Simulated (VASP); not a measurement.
Here is a VASP 6.6.1 calculation.

Contents of INCAR:

```
PREC = Accurate
ENCUT = 600
EDIFF = 1E-6
ISMEAR = -1
SIGMA = 0.1
LREAL = F
LASPH = T
NELM = 200
ALGO = Normal
ISIF = 2
LWAVE = F
LCHARG = F
MAGMOM = 2.021 2.021 2.021 0 0 0
LORBIT = 11
LSORBIT = T
GGA_COMPAT = F
LORBMOM = T
LMAXMIX = 4
GGA = PS
NBANDS = 26
```

File KPOINTS:

```
Automatic mesh
0
Gamma
  7 7 7
```

File POSCAR:

```
FeO
1.0
    0.0000000000      2.1554000000      2.1554000000
    2.1554000000      0.0000000000      2.1554000000
    2.1554000000      2.1554000000      0.0000000000
Fe O
1 1
Direct
    0.0000000000      0.0000000000      0.0000000000
    0.5000000000      0.5000000000      0.5000000000
```

Potentials or basis: VASP PAW PBE potentials, release 64 (Fe, O).

Run with:

```sh
$ cat potpaw_PBE.64/Fe/POTCAR potpaw_PBE.64/O/POTCAR > POTCAR
$ mpirun -np 1 vasp_ncl > vasp.out
```

Predict the pressure.

-8.3 GPa.

Estimate the net moment.

3.99 μB per cell.

Moments on the atoms (μB; x, y, z):
```
Fe  2.08 2.08 2.08
O   0.17 0.17 0.17
```

Caveat: the k points lie up to 0.36 Å⁻¹ apart; the PAW data sets were made with another functional, which shifts forces and pressure a little; a cell with one magnetic atom can't hold antiferromagnetic order, which such compounds often take.

Time and hardware: the PBEsol single point with spin-orbit coupling behind this (2 atoms in its input) took 1.8 min (wall time) on one MPI rank of Intel Xeon (Emerald Rapids). The host was shared, so the time is rough.
